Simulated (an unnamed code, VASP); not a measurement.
**Cu3O2 in VASP and in the unnamed code**

The input INCAR:

```
PREC = Accurate
ENCUT = 520
EDIFF = 1E-6
ISMEAR = 0
SIGMA = 0.15
LREAL = False
LASPH = True
NELM = 80
ALGO = Normal
ISIF = 2
LWAVE = False
LCHARG = False
GGA = PE
NBANDS = 30
```

Contents of KPOINTS:

```
Automatic mesh
0
Gamma
  14 14 14
```

Contents of POSCAR:

```
Cu3O2
1.0
   -1.9723500000      1.9723500000      3.5728500000
    1.9723500000     -1.9723500000      3.5728500000
    1.9723500000      1.9723500000     -3.5728500000
Cu O
3 2
Direct
    0.2500000000      0.7500000000      0.5000000000
    0.7500000000      0.2500000000      0.5000000000
    0.0000000000      0.0000000000      0.0000000000
    0.0000000000      0.5000000000      0.5000000000
    0.5000000000      0.0000000000      0.5000000000
```

Input for the unnamed code:

```yaml
crystal:
  lattice:
    - [-1.97235, 1.97235, 3.57285]
    - [1.97235, -1.97235, 3.57285]
    - [1.97235, 1.97235, -3.57285]
  atoms:
    - { symbol: Cu, position: [0.25, 0.75, 0.5] }
    - { symbol: Cu, position: [0.75, 0.25, 0.5] }
    - { symbol: Cu, position: [0.0, 0.0, 0.0] }
    - { symbol: O, position: [0.0, 0.5, 0.5] }
    - { symbol: O, position: [0.5, 0.0, 0.5] }
basis:
  ecutwfc: 520.0
kpoints:
  mp_grid: { grid: [14, 14, 14] }
hamiltonian:
  xc: pbe
  pseudopotentials: { kind: paw, paw: { folder: soft_1 } }
scf:
  occupations: { method: gaussian, width: 0.15 }
output:
  forces: true
  stress: true
  eigenvalues: true
```

Alike in both runs: task single point; functional PBE; k mesh 14 × 14 × 14; occupations gaussian, width 0.15 eV; no spin polarisation.

|  | VASP | unnamed code |
| --- | --- | --- |
| version | VASP 6.6.1 | unnamed code |
| potentials or method | VASP PAW PBE potentials, release 64 (Cu, O) | scalar-relativistic, plane waves, PAW |
| plane-wave cutoff (eV) | 520 | 520 |
| valence electrons in the cell | 45 | 69 |

The unnamed code gave:

```
gap on the k mesh at the Fermi level (eV)                     : none
pressure (GPa)                                                : 13.7
traceless stress, the component that is largest in VASP (GPa) : 7.99
```

Problem. What did VASP give for the same quantities?

Solution. gap on the k mesh at the Fermi level (eV): none; pressure (GPa): 14.7; traceless stress, the component that is largest in VASP (GPa): 9.02.

A gap of «none» marks a metal or a gap that the smearing closes. The functional is the same, so the differences come from potentials, cutoffs and numerics. VASP's potentials hold 45 valence electrons a cell and the unnamed code's 69, so a difference there can come from the potentials and not from the codes.

Time and hardware:

- unnamed code: 16 s of wall time on 4 threads of an Arm Neoverse V2, started by `dft run input.yaml --threads 4 --pin off --max-ram 8192MiB --backend cpu --events-out ev --progress --plain --runs-dir out`.

Each time is that of a single run on a host shared with other jobs, which can slow it. A run may also have computed things that aren't shown. The unnamed code was a development build.
